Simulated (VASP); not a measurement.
Input of a VASP 6.6.1 run:

INCAR

```
ALGO = Normal ; EDIFF = 1E-7
ENCUT = 520 ; GGA = CA
ISIF = 2 ; ISMEAR = -1
LASPH = T ; LCHARG = F
LREAL = F ; LWAVE = F
NBANDS = 12 ; NELM = 100
PREC = Accurate ; SIGMA = 0.1
```

KPOINTS

```
k-points
0
Gamma
  15 15 4
```

The input POSCAR:

```
Mg
1.0
    3.1337373776      0.0000000000      0.0000000000
   -1.5668686888      2.7138961778      0.0000000000
    0.0000000000      0.0000000000     10.1916561752
Mg
4
Direct
    0.0000000000      1.0000000000      0.0000000000
    1.0000000000      1.0000000000      0.5000000000
    0.3333333333      0.6666666667      0.2500000000
    0.6666666667      0.3333333333      0.7500000000
```

Potentials or basis: VASP PAW LDA potentials, release 64 (Mg).

Command:

```sh
$ cat potpaw_LDA.64/Mg/POTCAR > POTCAR
$ mpirun -np 1 vasp_std > vasp.out
```

Problem. Predict the pressure.

Solution. -0.3 GPa.

Problem. What does it give for the band gap on the k mesh?

Solution. Zero (bands 4 and 5 overlap by 2.28 eV).

Stress tensor (GPa, compression positive):
```
-0.09  0.00  0.00
 0.00 -0.09  0.00
 0.00  0.00 -0.65
```

Time and hardware: the LDA single point behind this (4 atoms in its input) took 24 s on one MPI rank of Intel Xeon 8481C. The host was shared with other jobs, which can slow a run.
